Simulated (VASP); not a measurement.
Wanted: the native input for a VASP 6.6.1 run.

- Task: single point
- Functional: PBEsol
- Potentials or basis: VASP PAW PBE potentials, release 64 (Ga_d, As)
- Cutoff: 500 eV
- k mesh: 10 × 10 × 10
- Occupations: gaussian, width 0.02 eV
- Spin: no spin polarisation
- Dipole correction: no
- Further INCAR settings: ALGO = Normal; EDIFF = 1e-06; NBANDS = 16

The structure of GaAs lies in POSCAR:

```
GaAs
1.0
   -0.0156910111      2.8171078372      2.8386352024
    2.8171078372     -0.0156910111      2.8386352024
    2.8014168261      2.8014168261      0.0000000000
Ga As
1 1
Direct
   -0.0007808630     -0.0007808630      0.0007808630
    0.2507808630      0.2507808630      0.2492191370
```

This cell differs from its parent crystal: strained cell.

The input as run:

INCAR

```
PREC = Accurate
ENCUT = 500
EDIFF = 1E-6
ISMEAR = 0
SIGMA = 0.02
LREAL = False
LASPH = True
NELM = 120
ALGO = Normal
ISIF = 2
LWAVE = False
LCHARG = True
GGA = PS
LELF = True
LVHAR = True
NBANDS = 16
GGA_COMPAT = False
```

KPOINTS

```
regular mesh
0
Gamma
  10 10 10
```

Potentials or basis: VASP PAW PBE potentials, release 64 (Ga_d, As).

The run is started by

```sh
$ cat potpaw_PBE.64/Ga_d/POTCAR potpaw_PBE.64/As/POTCAR > POTCAR
$ mpirun -np 1 vasp_std > vasp.out
```

It gave:

| Item | Value |
| --- | --- |
| Pressure | 0.6 GPa |
| Band gap on the k mesh | 0.41 eV |

Caveat: the cell differs from its parent crystal (strained cell); semilocal functionals underestimate gaps, and a narrow one can read as zero; the PAW data sets were made with another functional, which shifts forces and pressure a little.

Wall time 3 min on 1 thread of Intel Xeon 8259CL, on a shared host, peak memory 0.26 GiB.
